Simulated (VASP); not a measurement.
A run of VASP 6.6.1 is set up as follows.

INCAR

```
PREC = Accurate
ENCUT = 500
EDIFF = 1E-6
ISMEAR = 0
SIGMA = 0.05
LREAL = F
LASPH = T
NELM = 120
ALGO = Normal
ISIF = 2
LWAVE = F
LCHARG = F
GGA = PS
NBANDS = 19
GGA_COMPAT = F
```

The input KPOINTS:

```
regular mesh
0
Gamma
  4 4 4
```

POSCAR

```
RaGe
1.0
    4.2137166166      0.0000000000      0.0000000000
    0.0000000000      4.2137166166      0.0000000000
    0.0000000000      0.0000000000      4.2137166166
Ra Ge
1 1
Direct
    0.0000000000      0.0000000000      0.0000000000
    0.5000000000      0.5000000000      0.5000000000
```

Potentials or basis: VASP PAW PBE potentials, release 64 (Ra_sv, Ge_d).

Launch:

```console
$ cat potpaw_PBE.64/Ra_sv/POTCAR potpaw_PBE.64/Ge_d/POTCAR > POTCAR
$ mpirun -np 1 vasp_std > vasp.out
```

**Question.** Estimate the pressure.

**Answer.** -2.6 GPa.

**Question.** What does it give for the band gap on the k mesh?

**Answer.** Zero (bands 12 and 13 overlap by 2.86 eV).

Caveat: the k points lie up to 0.37 Å⁻¹ apart, too coarse for converged energies and pressures of a metal; the PAW data sets were made with another functional, which shifts forces and pressure a little; spin-orbit coupling is left out, which moves the levels of the heavy elements.

Timing: the PBEsol single point behind this (2 atoms in its input) needed 8.4 s (wall time) on one MPI rank of AMD EPYC 9R45 (Zen 5). The host was shared, so the time is rough.
